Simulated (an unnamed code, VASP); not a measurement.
## One calculation of BaGa2B2O6, two programs

The input INCAR:

```
SYSTEM = BaGa2B2O6
  ALGO = Normal
  EDIFF = 1E-6
  ENCUT = 600
  GGA = PE
  GGA_COMPAT = .FALSE.
  ISIF = 2
  ISMEAR = -5
  LASPH = .TRUE.
  LCHARG = .FALSE.
  LREAL = .FALSE.
  LWAVE = .FALSE.
  NBANDS = 50
  NELM = 120
  PREC = Accurate
  SIGMA = 0.1
```

Contents of KPOINTS:

```
k-points
0
G
  5 5 5
  0 0 0
```

POSCAR

```
BaGa2B2O6
1.0
    0.0000000000      5.1039310000      0.0000000000
    4.5270140000     -2.5519660000      0.0000000000
   -1.4684800000      2.5519660000     -5.4324550000
O Ga B Ba
6 2 2 1
Direct
    0.2780000000      0.3780000000      0.8220000000
    0.7220000000      0.6220000000      0.1780000000
    0.2970000000      0.7617000000      0.7257000000
    0.2610000000      0.2383000000      0.2743000000
    0.7030000000      0.2383000000      0.2743000000
    0.7390000000      0.7617000000      0.7257000000
    0.2111700000      0.7391900000      0.3168500000
    0.7888300000      0.2608100000      0.6831500000
    0.4370000000      0.6260000000      0.7520000000
    0.5630000000      0.3740000000      0.2480000000
    0.0000000000      0.0000000000      0.0000000000
```

Input for the unnamed code:

```yaml
crystal:
  lattice:
    - [0.0, 5.103931, 0.0]
    - [4.527014, -2.551966, 0.0]
    - [-1.46848, 2.551966, -5.432455]
  atoms:
    - { symbol: O, position: [0.278, 0.378, 0.822] }
    - { symbol: O, position: [0.722, 0.622, 0.178] }
    - { symbol: Ga, position: [0.21117, 0.73919, 0.31685] }
    - { symbol: Ga, position: [0.78883, 0.26081, 0.68315] }
    - { symbol: O, position: [0.297, 0.7617, 0.7257] }
    - { symbol: O, position: [0.261, 0.2383, 0.2743] }
    - { symbol: O, position: [0.703, 0.2383, 0.2743] }
    - { symbol: O, position: [0.739, 0.7617, 0.7257] }
    - { symbol: B, position: [0.437, 0.626, 0.752] }
    - { symbol: B, position: [0.563, 0.374, 0.248] }
    - { symbol: Ba, position: [0.0, 0.0, 0.0] }
  symmetry: { tolerance: 0.0003 }
kpoints:
  mp_grid: { grid: [5, 5, 5], shift: [0, 0, 0] }
  band_path:
    path:
      - [0.0, 0.0, 0.0]
      - [0.70925493, -0.35462747, 0.35462747]
      - [0.29074507, -0.64537253, 0.64537253]
      - [0.0, -0.5, 0.5]
      - [0.0, 0.0, 0.0]
      - [0.0, -0.5, 0.0]
      - [0.4398386, -0.7199193, 0.2199193]
      - [0.5601614, -0.2800807, -0.2199193]
      - [0.0, 0.0, -0.5]
      - [0.0, 0.0, 0.0]
      - [0.5, -0.5, 0.0]
    npoints: 7
magnetization:
  spin_polarized: false
scf:
  occupations: { method: tetrahedron }
  lower_state_search: "off"
  max_iter: 200
hamiltonian:
  pseudopotentials: { kind: paw }
  xc: pbe
basis:
  ecutwfc: 420
  fft_grid_basis: typed
output:
  forces: true
  stress: true
  eigenvalues: true
  populations: true
  elf: true
  write_potential: true
  volumetric_format: npy
  dos:
    e_range: [-12, 8]
    de: 0.05
    projected: { site_lists: { B: [B], Ba: [Ba], Ga: [Ga], O: [O] } }
  write_density: true
checkpoint:
  read: saved_state
```

Alike in both runs: task single point; functional PBE; k mesh 5 × 5 × 5; occupations tetrahedron; no spin polarisation.

|  | VASP | unnamed code |
| --- | --- | --- |
| version | VASP 6.6.1 | unnamed code |
| potentials or method | VASP PAW PBE potentials, release 64 (O, Ga_d, B, Ba_sv) | PAW plane waves |
| plane-wave cutoff (eV) | 600 | 420 |
| valence electrons in the cell | 78 | 78 |

|  | VASP | unnamed code | unnamed code less VASP |
| --- | --- | --- | --- |
| rms of the force components (eV/Å) | 1.593 | 1.470 | -0.1232 |

The unnamed code's warnings: band table not solved further, product built on unsolved table, tetrahedron derivatives may miss energy slope.

Neither program's run includes spin-orbit coupling.

Run times:

- unnamed code: 16 s of wall time on 1 thread of an Intel Xeon Platinum 8488C (Sapphire Rapids), started by `dft run input.yaml --threads 1 --pin off --max-ram 2560MiB --backend cpu --events-out ev --progress --plain --runs-dir out`.

Each time is that of a single run on a shared host, so it is rough. A run may also have computed things that aren't shown. The unnamed code was a development build. These times show the scale of the cost.
